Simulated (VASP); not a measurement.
# NbPdSe3 (P6/mmm) in VASP: relaxation of cell and atoms with PBE

Aim: the relaxation of cell and atoms of NbPdSe3 with PBE.

Program: VASP 6.6.1. These are calculated values, not measurements. Logs are shortened: lines on timing, memory, paths and dates and some standing lists are left out, and cuts for length are marked.

## Step 1: The cell of the first run

Symmetry: P6/mmm, No. 191, hexagonal system. The conventional cell has a = 5.518 Å, b = 5.518 Å, c = 5.064 Å, α = 90.00°, β = 90.00°, γ = 120.00°. Within 3.3 Å of Nb (site symmetry 6/mmm) lie 2 Pd at 2.53 Å and 6 Se at 2.76 Å. Within 3.3 Å of Pd (site symmetry 6/mmm) lie 2 Nb at 2.53 Å. Within 3.6 Å of Se (site symmetry mmm) lie 4 Se at 2.76 Å and 2 Nb at 2.76 Å.

The cell was generated, and may not be a known phase.

## Step 2: Relaxation of cell and atoms, PBE

INCAR reads:

```
SYSTEM = NbPdSe3
ALGO     = Normal         ! electronic algorithm
EDIFF    = 1E-7           ! SCF threshold, eV
EDIFFG   = -0.01          ! ionic threshold
ENCUT    = 600            ! plane-wave cutoff, eV
GGA      = PE             ! functional
IBRION   = 2              ! ionic algorithm
ISIF     = 3              ! what is computed and relaxed
ISMEAR   = 0              ! smearing method
LASPH    = .TRUE.         ! aspherical terms in the spheres
LCHARG   = .FALSE.        ! write CHGCAR
LREAL    = .FALSE.        ! projectors in reciprocal space
LWAVE    = .FALSE.        ! write WAVECAR
NELM     = 60             ! most SCF steps
NSW      = 100            ! ionic steps
PREC     = Accurate       ! precision mode
SIGMA    = 0.1            ! smearing width, eV
```

KPOINTS reads:

```
k-points
0
G
  12 12 8
  0 0 0
```

POSCAR reads:

```
NbPdSe3
1.0
    5.5181706239      0.0000000000      0.0000000000
   -2.7590853120      4.7788759427      0.0000000000
    0.0000000000      0.0000000000      5.0635587369
Nb Pd Se
1 1 3
Direct
    0.0000000000      0.0000000000      0.5000000000
    0.0000000000      0.0000000000      0.0000000000
    0.5000000000      0.0000000000      0.5000000000
    0.0000000000      0.5000000000      0.5000000000
    0.5000000000      0.5000000000      0.5000000000
```

Potentials or basis: VASP PAW PBE potentials, release 64 (Nb_sv, Pd, Se).

The run is started by

```console
$ cat potpaw_PBE.64/Nb_sv/POTCAR potpaw_PBE.64/Pd/POTCAR potpaw_PBE.64/Se/POTCAR > POTCAR
$ mpirun -np 1 vasp_std > vasp.out
```

OUTCAR:

```text
SYSTEM = NbPdSe3
   EDIFF = 1E-7
   EDIFFG = -0.01
   ENCUT = 600
   GGA = PE
   IBRION = 2
   ISIF = 3
   ISMEAR = 0
   LASPH = .TRUE.
   LREAL = .FALSE.
   NELM = 60
   NSW = 100
   PREC = Accurate

 ion  position               nearest neighbor table
   1  0.000  0.000  0.500-   2 2.53   2 2.53   5 2.76   5 2.76   3 2.76   3 2.76   4 2.76   4 2.76

   2  0.000  0.000  0.000-   1 2.53   1 2.53
   3  0.500  0.000  0.500-   4 2.76   4 2.76   1 2.76   1 2.76   5 2.76   5 2.76
   4  0.000  0.500  0.500-   3 2.76   3 2.76   5 2.76   5 2.76   1 2.76   1 2.76
   5  0.500  0.500  0.500-   1 2.76   1 2.76   4 2.76   4 2.76   3 2.76   3 2.76

  LATTYP: Found a hexagonal cell.
 ALAT       =     5.5181706239
 C/A-ratio  =     0.9176154711

  Lattice vectors:

 A1 = (   5.5181706239,   0.0000000000,   0.0000000000)
 A2 = (  -2.7590853120,   4.7788759427,   0.0000000000)
 A3 = (   0.0000000000,   0.0000000000,   5.0635587369)

Analysis of symmetry for initial positions (statically):
=====================================================================
 Subroutine PRICEL returns:
 Original cell was already a primitive cell.

 Routine SETGRP: Setting up the symmetry group for a
 hexagonal supercell.

 Subroutine GETGRP returns: Found 24 space group operations
 (whereof 24 operations were pure point group operations)
 out of a pool of 24 trial point group operations.

The static configuration has the point symmetry D_6h.

Analysis of symmetry for dynamics (positions and initial velocities):
=====================================================================
 Subroutine PRICEL returns:
 Original cell was already a primitive cell.

 Routine SETGRP: Setting up the symmetry group for a
 hexagonal supercell.

 Subroutine GETGRP returns: Found 24 space group operations
 (whereof 24 operations were pure point group operations)
 out of a pool of 24 trial point group operations.

The dynamic configuration has the point symmetry D_6h.

 Subroutine INISYM returns: Found 24 space group operations
 (whereof 24 operations are pure point group operations),
 and found     1 'primitive' translations

----------------------------------------------------------------------------------------

                                     Primitive cell

  volume of cell :     133.5293

  direct lattice vectors                    reciprocal lattice vectors
     5.518170624  0.000000000  0.000000000     0.181219478  0.104627114  0.000000000
    -2.759085312  4.778875943  0.000000000     0.000000000  0.209254229  0.000000000
     0.000000000  0.000000000  5.063558737     0.000000000  0.000000000  0.197489563

  length of vectors
     5.518170624  5.518170624  5.063558737     0.209254229  0.209254229  0.197489563

  position of ions in fractional coordinates (direct lattice)
     0.000000000  0.000000000  0.500000000
     0.000000000  0.000000000  0.000000000
     0.500000000  0.000000000  0.500000000
     1.000000000  0.500000000  0.500000000
     0.500000000  0.500000000  0.500000000

  ion indices of the primitive-cell ions
   primitive index   ion index
                 1           1
                 2           2
                 3           3
                 4           4
                 5           5

----------------------------------------------------------------------------------------

 KPOINTS: k-points

Automatic generation of k-mesh.
 Grid dimensions read from file:
 generate k-points for:   12   12    8

 Generating k-lattice:

  Cartesian coordinates                     Fractional coordinates (reciprocal lattice)
     0.015101623  0.008718926  0.000000000     0.083333333 -0.000000000  0.000000000
     0.000000000  0.017437852  0.000000000     0.000000000  0.083333333  0.000000000
     0.000000000  0.000000000  0.024686195     0.000000000  0.000000000  0.125000000

  Length of vectors
     0.017437852  0.017437852  0.024686195

  Shift w.r.t. Gamma in fractional coordinates (k-lattice)
     0.000000000  0.000000000  0.000000000

 Subroutine IBZKPT returns following result:
 ===========================================

 Found     95 irreducible k-points:

 Following reciprocal coordinates:
            Coordinates               Weight
  0.000000  0.000000  0.000000      1.000000
  0.083333  0.000000  0.000000      6.000000
  0.166667  0.000000  0.000000      6.000000
  0.250000  0.000000  0.000000      6.000000
  0.333333 -0.000000  0.000000      6.000000
  0.416667  0.000000  0.000000      6.000000
[... 16 lines left out ...]
  0.250000  0.000000  0.125000     12.000000
  0.333333 -0.000000  0.125000     12.000000
 [... further k-points ...]
   k-points           NKPTS =     95   k-points in BZ     NKDIM =     95   number of bands    NBANDS=     24
   number of dos      NEDOS =    301   number of ions     NIONS =      5
   total plane-waves  NPLWV =  92160
   dimension x,y,z NGX =    48 NGY =   48 NGZ =   40
   dimension x,y,z NGXF=    96 NGYF=   96 NGZF=   80
   ions per type =               1   1   3
   NGX,Y,Z   is equivalent  to a cutoff of  14.46, 14.46, 13.13 a.u.
   NGXF,Y,Z  is equivalent  to a cutoff of  28.92, 28.92, 26.27 a.u.
 SYSTEM =  NbPdSe3
   PREC   = accura    normal or accurate (medium, high low for compatibility)
   ISTART =      0    job   : 0-new  1-cont  2-samecut
   ICHARG =      2    charge: 1-file 2-atom 10-const
   ISPIN  =      1    spin polarized calculation?
   LNONCOLLINEAR =      F non collinear calculations
   LSORBIT =      F    spin-orbit coupling
   LASPH  =      T    aspherical Exc in radial PAW
   ENCUT  =  600.0 eV  44.10 Ry    6.64 a.u.  11.02 11.02 10.11*2*pi/ulx,y,z
   NELM   =     60;   NELMIN=  2; NELMDL= -5     # of ELM steps
   EDIFF  = 0.1E-06   stopping-criterion for ELM
   LREAL  =      F    real-space projection
   EDIFFG = -.1E-01   stopping-criterion for IOM
   NSW    =    100    number of steps for IOM
   IBRION =      2    ionic relax: 0-MD 1-quasi-New 2-CG
   NFREE  =      1    steps in history (QN), initial steepest desc. (CG)
   ISIF   =      3    stress and relaxation
   ISYM   =      2    0-nonsym 1-usesym 2-fastsym
   POTIM  = 0.5000    time-step for ionic-motion
   TEBEG  =    0.0;   TEEND  =   0.0 temperature during run
   PSTRESS=    0.0 pullay stress
   NELECT =      41.0000    total number of electrons
   NUPDOWN=      -1.0000    fix difference up-down
   EMIN   =  10.00;   EMAX   =-10.00  energy-range for DOS
   EFERMI =   0.00;   METHOD = LEGACY
   ISMEAR =     0;   SIGMA  =   0.10  broadening in eV -4-tet -1-fermi 0-gaus
   EFERMI_NEDOS =   21; number of points for ismear=-14 and -15
   IALGO  =     38    algorithm
   IMIX   =      4    mixing-type and parameters
     AMIX     =   0.40;   BMIX     =  1.00
     AMIX_MAG =   1.60;   BMIX_MAG =  1.00
  volume/ion in A,a.u.               =      26.71       180.22
  Fermi-wavevector in a.u.,A,eV,Ry     =   1.104444  2.087097 16.596353  1.219798
  Thomas-Fermi vector in A             =   2.240917
   LORBIT       =      0    0 simple, 1 ext, 2 COOP (PROOUT), +10 PAW based schemes
   GGA     = PE    functional components
   LHFCALC =     F    Hartree Fock is set to
   AEXX    =    0.0000 exact exchange contribution
   IVDW    =     0    specifies the selected vdW correction
   LEPSILON=     F    determine dielectric tensor
   LRPA    =     F    only Hartree local field effects (RPA)
 conjugate gradient relaxation of ions
 non-spin polarized calculation
 Gauss-broadening in eV      SIGMA  =   0.10
  energy-cutoff  :      600.00
  volume of cell :      133.53
 maximum number of plane-waves:      4482
 NGX is ok and might be reduce to    48

--------------------------------------- Ionic step        1  -------------------------------------------

 number of electron      40.9999999 magnetization

 Free energy of the ion-electron system (eV)
  ---------------------------------------------------
  ext. energy  EPLUGINS =         0.00000000
  ---------------------------------------------------
  free energy    TOTEN  =       -23.83985344 eV

  energy without entropy =      -23.81526498  energy(sigma->0) =      -23.82755921

------------------------ aborting loop because EDIFF is reached ----------------------------------------

  FORCE on cell =-STRESS in cart. coord.  units (eV):
  Direction    XX          YY          ZZ          XY          YZ          ZX
  --------------------------------------------------------------------------------------
  -------------------------------------------------------------------------------------
  Total       -0.1968041     -0.1968041      0.2387428      0.0000000      0.0000000     -0.0000000
  in kB       -2.3613912     -2.3613912      2.8646007      0.0000000      0.0000000     -0.0000000
  external PRESSURE =      -0.6193939 kB  Pullay stress =       0.0000000 kB
[... 141 lines left out ...]
  energy  without entropy=      -23.8158677171  energy(sigma->0) =      -23.82814185

--------------------------------------- Ionic step        5  -------------------------------------------

 number of electron      40.9999999 magnetization

 Free energy of the ion-electron system (eV)
  ---------------------------------------------------
  ext. energy  EPLUGINS =         0.00000000
  ---------------------------------------------------
  free energy    TOTEN  =       -23.84045490 eV

  energy without entropy =      -23.81593410  energy(sigma->0) =      -23.82819450

 E-fermi :   3.7370     XC(G=0):  -9.0975

 val. band max:        3.7333828801   @ k =   0.4167   0.0833   0.2500
 cond. band min:       3.7373169755   @ k =   0.2500   0.1667   0.2500
 fundamental gap:      0.0039340954
 Fermi energy:         3.7370140663

 k-point     1 :       0.0000    0.0000    0.0000
  band No.  band energies     occupation
      1     -52.1987      2.00000
      2     -28.3596      2.00000
      3     -28.3596      2.00000
      4     -28.0379      2.00000
      5     -11.7523      2.00000
      6      -8.3270      2.00000
[... 637 lines left out ...]
     23       5.1326      0.00000
     24       5.2063      0.00000

 [... further k-points ...]

------------------------ aborting loop because EDIFF is reached ----------------------------------------

  FORCE on cell =-STRESS in cart. coord.  units (eV):
  Direction    XX          YY          ZZ          XY          YZ          ZX
  --------------------------------------------------------------------------------------
  -------------------------------------------------------------------------------------
  Total       -0.0104131     -0.0104131     -0.0143055      0.0000000      0.0000000     -0.0000000
  in kB       -0.1249038     -0.1249038     -0.1715922      0.0000000      0.0000000     -0.0000000
  external PRESSURE =      -0.1404666 kB  Pullay stress =       0.0000000 kB
[... 20 lines left out ...]
  FREE ENERGIE OF THE ION-ELECTRON SYSTEM (eV)
  ---------------------------------------------------
  free  energy   TOTEN  =       -23.8404548958 eV

  energy  without entropy=      -23.8159340974  energy(sigma->0) =      -23.82819450

 reached required accuracy - stopping structural energy minimisation
```

Run time: 21 min. Hardware: 1 thread of Intel Xeon Platinum 8488C (Sapphire Rapids), shared host; peak memory 0.61 GiB.

Results:

| Property | Result |
| --- | --- |
| Free energy | -23.8405 eV |
| Relaxed volume | 26.71 Å³/atom |
| Relaxed cell | a = 5.512 Å, b = 5.512 Å, c = 5.077 Å, α = 90.00°, β = 90.00°, γ = 120.00° |
| Space group after relaxing (to 0.1 Å) | P6/mmm (No. 191) |
| Energy gained by relaxing | 0.1 meV/atom |
| Ionic steps | 5 |
| Pressure after relaxing | 0.0 GPa |
| Band gap on the k mesh | zero (an odd number of electrons rules out a gap without spin polarisation) |

Step by step:
| step | energy change (eV) | largest force (eV/Å) | pressure (GPa) | volume (Å³) |
| --- | --- | --- | --- | --- |
| 1 | 0.0000 | 0.0000 | -0.06 | 133.53 |
| 2 | -0.0005 | 0.0000 | 0.11 | 133.33 |
| 3 | -0.0006 | 0.0000 | 0.08 | 133.37 |
| 4 | -0.0006 | 0.0000 | 0.07 | 133.37 |
| 5 | -0.0006 | 0.0000 | -0.01 | 133.57 |

Final structure:
```
Nb Pd Se
1.0
     5.51151    0.00000    0.00000
    -2.75575    4.77311    0.00000
     0.00000    0.00000    5.07745
Nb Pd Se
1 1 3
Direct
  0.00000 0.00000 0.50000
  0.00000 0.00000 0.00000
  0.50000 0.00000 0.50000
  0.00000 0.50000 0.50000
  0.50000 0.50000 0.50000
```

Levels at points of the mesh, in eV from the Fermi level:
```csv
k point,band 17,band 18,band 19,band 20,band 21,band 22,band 23,band 24
"(0.00, 0.00, 0.00)",-0.73,-0.70,-0.70,0.26,0.26,1.05,1.19,1.26
"(0.50, 0.00, 0.00)",-1.61,-1.30,-1.15,-0.54,-0.14,0.49,1.71,1.88
"(0.00, 0.00, 0.50)",-0.82,-0.82,-0.43,-0.39,-0.39,0.19,0.19,1.20
"(0.50, 0.00, 0.50)",-1.92,-1.62,-1.26,-1.17,-0.37,0.46,0.74,0.84
```

Caveat: an odd number of electrons without spin polarisation forces a metal; a magnetic or distorted state may lie lower.
